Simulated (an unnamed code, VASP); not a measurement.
Two plane-wave programs on Se

```
Se
1.0
     6.12804    0.00000    0.00000
    -3.06402    5.30704    0.00000
     0.00000    0.00000    4.99977
Se
3
Cartesian
  0.9785 0.0000 1.6666
  5.6388 0.8474 3.3332
  2.5748 4.4596 0.0000
```

Alike in both runs: functional RPBE; k mesh 5 × 5 × 4; occupations fermi-dirac, width 0.05 eV; no spin polarisation.

The unnamed code relaxed the structure, and its values are those at the end. VASP's run is a single point on that final structure, the one shown.

```csv
,VASP,unnamed code
version,VASP 6.6.1,unnamed code
potentials or method,"VASP PAW PBE potentials, release 64 (Se)","plane waves (420 eV) with PAW, scalar-relativistic"
plane-wave cutoff (eV),520,420
valence electrons in the cell,18,48
```

VASP gave:

```
pressure (GPa)                     : 0.0
rms of the force components (eV/Å) : 0.015
```

Task: Which values does the unnamed code return?

Result: Pressure (GPa): 0.0; rms of the force components (eV/Å): 0.000.

VASP's potentials were made for PBE, not for RPBE. The functional is the same, so the differences come from potentials, cutoffs and numerics. VASP's potentials hold 18 valence electrons a cell and the unnamed code's 48, so a difference there can come from the potentials and not from the codes.
